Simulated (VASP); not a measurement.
Write the native input for VASP 6.6.1 that does the following.

```yaml
Task: electric field gradients
Functional: PBE
Potentials_or_basis: VASP PAW PBE potentials, release 64 (Al, P)
Cutoff: 400 eV
k_mesh: 12 × 12 × 12
Occupations: fermi-dirac, width 0.03 eV
Spin: no spin polarisation
Dipole_correction: no
Further_INCAR_settings: ALGO = Normal; EDIFF = 1e-08; NBANDS = 11
```

The structure of AlP lies in POSCAR:

```
AlP
1.0
    0.0000000000      2.7025955558      2.7025955558
    2.7025955558      0.0000000000      2.7025955558
    2.7025955558      2.7025955558      0.0000000000
Al P
1 1
Direct
    0.0000000000      0.0000000000      0.0000000000
    0.7500000000      0.7500000000      0.7500000000
```

The input as run:

INCAR

```
SYSTEM = AlP
PREC     = Accurate       ! precision mode
ENCUT    = 400            ! plane-wave cutoff, eV
EDIFF    = 1E-8           ! SCF threshold, eV
ISMEAR   = -1             ! smearing method
SIGMA    = 0.03           ! smearing width, eV
LREAL    = .False.        ! projectors in reciprocal space
LASPH    = .True.         ! aspherical terms in the spheres
NELM     = 120            ! most SCF steps
ALGO     = Normal         ! electronic algorithm
ISIF     = 2              ! what is computed and relaxed
LWAVE    = .False.        ! write WAVECAR
LCHARG   = .False.        ! write CHGCAR
GGA      = PE             ! functional
LEFG     = .True.       
NBANDS   = 11             ! bands
GGA_COMPAT= .False.
```

KPOINTS

```
regular mesh
0
Gamma
  12 12 12
  0 0 0
```

Potentials or basis: VASP PAW PBE potentials, release 64 (Al, P).

The run is started by

```console
$ cat potpaw_PBE.64/Al/POTCAR potpaw_PBE.64/P/POTCAR > POTCAR
$ mpirun -np 1 vasp_std > vasp.out
```

Results of the run:

```yaml
Pressure: 5.1 GPa
Band_gap_on_the_k_mesh: 1.52 eV (least direct gap 3.57 eV)
Largest_electric_field_gradient_by_atom: under 0.05 V/Å² on every atom
```

Caveat: the cell stands under pressure.

Run time: 46 s on 1 thread of Intel Xeon 8259CL, with other jobs on the host, peak memory 0.16 GiB.
